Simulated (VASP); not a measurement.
Input of a VASP 6.6.1 run:

The input INCAR:

```
SYSTEM = CrSeS
PREC     = Accurate       ! precision mode
ENCUT    = 400            ! plane-wave cutoff, eV
EDIFF    = 1E-6           ! SCF threshold, eV
ISMEAR   = -1             ! smearing method
SIGMA    = 0.02           ! smearing width, eV
LREAL    = .FALSE.        ! projectors in reciprocal space
LASPH    = .TRUE.         ! aspherical terms in the spheres
NELM     = 120            ! most SCF steps
ALGO     = Normal         ! electronic algorithm
ISIF     = 2              ! what is computed and relaxed
LWAVE    = .FALSE.        ! write WAVECAR
LCHARG   = .FALSE.        ! write CHGCAR
LDIPOL   = .TRUE.       
IDIPOL   = 3            
DIPOL    = 0.5 0.5 0.297
GGA      = PE             ! functional
NBANDS   = 19             ! bands
GGA_COMPAT= .FALSE.      
NELMDL   = -8
```

Contents of KPOINTS:

```
regular mesh
0
G
  12 12 1
  0 0 0
```

POSCAR

```
CrSeS
1.0
    3.1245472748      0.0000000000      0.0000000000
   -1.5622736374      2.7059373153      0.0000000000
    0.0000000000      0.0000000000     30.2576682784
Cr S Se
1 1 1
Direct
    0.3333333333      0.6666666667      0.2994059186
    0.6666666667      0.3333333333      0.3461663648
    0.6666666667      0.3333333333      0.2467634959
```

Potentials or basis: VASP PAW PBE potentials, release 64 (Cr_pv, S, Se).

Command:

```sh
$ cat potpaw_PBE.64/Cr_pv/POTCAR potpaw_PBE.64/S/POTCAR potpaw_PBE.64/Se/POTCAR > POTCAR
$ mpirun -np 1 vasp_std > vasp.out
```

**Question.** Estimate the band gap on the k mesh.

**Answer.** 0.78 eV (least direct gap 0.84 eV).

**Question.** Predict the largest force.

**Answer.** 0.334 eV/Å.

Forces in eV/Å, atoms in the order of the input:
```
Cr   0.000  0.000  0.106
S    0.000  0.000  0.228
Se   0.000  0.000 -0.334
```

Spin polarisation is off, so any magnetic state and its effect on volume and gap are missing.

Run time: the PBE single point behind this (3 atoms in its input) took 61 s (wall time) on one MPI rank of Intel Xeon 6975P-C (Granite Rapids). The host was shared with other jobs, which can slow a run.
